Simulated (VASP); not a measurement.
**TaNbSb3: single point with PBE+D3(BJ)**

Crystal: TaNbSb3.

```xyz
5
Lattice="5.2347 0.0000 0.0000 0.0000 5.2347 0.0000 0.0000 0.0000 5.2347" Properties=species:S:1:pos:R:3 pbc="T T T"
Ta    2.6174    2.6174    2.6174
Nb    0.0000    0.0000    0.0000
Sb    0.0000    2.6174    2.6174
Sb    2.6174    0.0000    2.6174
Sb    2.6174    2.6174    0.0000
```

```
Program                : VASP 6.6.1
Task                   : single point
Functional             : PBE
Dispersion             : D3(BJ)
Potentials or basis    : VASP PAW PBE potentials, release 64 (Ta_pv, Nb_sv, Sb)
Cutoff                 : 500 eV
k mesh                 : 8 × 8 × 8
Occupations            : gaussian, width 0.1 eV
Spin                   : no spin polarisation
Dipole correction      : no
Further INCAR settings : ALGO = Normal; EDIFF = 1e-06; NBANDS = 28
```

| Quantity | Value |
| --- | --- |
| Pressure | -0.4 GPa |
| Band gap on the k mesh | zero (an odd number of electrons rules out a gap without spin polarisation) |
| Dispersion energy per atom | -0.471 eV |

Levels at points of the mesh, in eV from the Fermi level:
| k point | band 16 | band 17 | band 18 | band 19 | band 20 | band 21 | band 22 | band 23 |
| --- | --- | --- | --- | --- | --- | --- | --- | --- |
| (0.00, 0.00, 0.00) | -0.97 | -0.39 | -0.39 | -0.39 | -0.11 | -0.11 | -0.11 | 0.34 |
| (0.50, 0.00, 0.00) | -2.43 | -2.06 | -0.61 | -0.12 | 0.03 | 0.03 | 0.14 | 1.66 |
| (0.50, 0.50, 0.00) | -1.72 | -1.45 | -1.45 | -0.09 | -0.07 | 0.15 | 0.46 | 0.46 |
| (0.50, 0.50, 0.50) | -3.36 | -0.63 | 0.19 | 0.19 | 0.26 | 0.26 | 0.26 | 1.59 |

Wall time 2.8 min on 1 thread of Intel(R) Xeon(R) Processor (Emerald Rapids), on a shared host, peak memory 0.34 GiB.

Caveat: three body term missing; spin-orbit coupling is left out, which moves the levels of the heavy elements; an odd number of electrons without spin polarisation forces a metal; a magnetic or distorted state may lie lower.
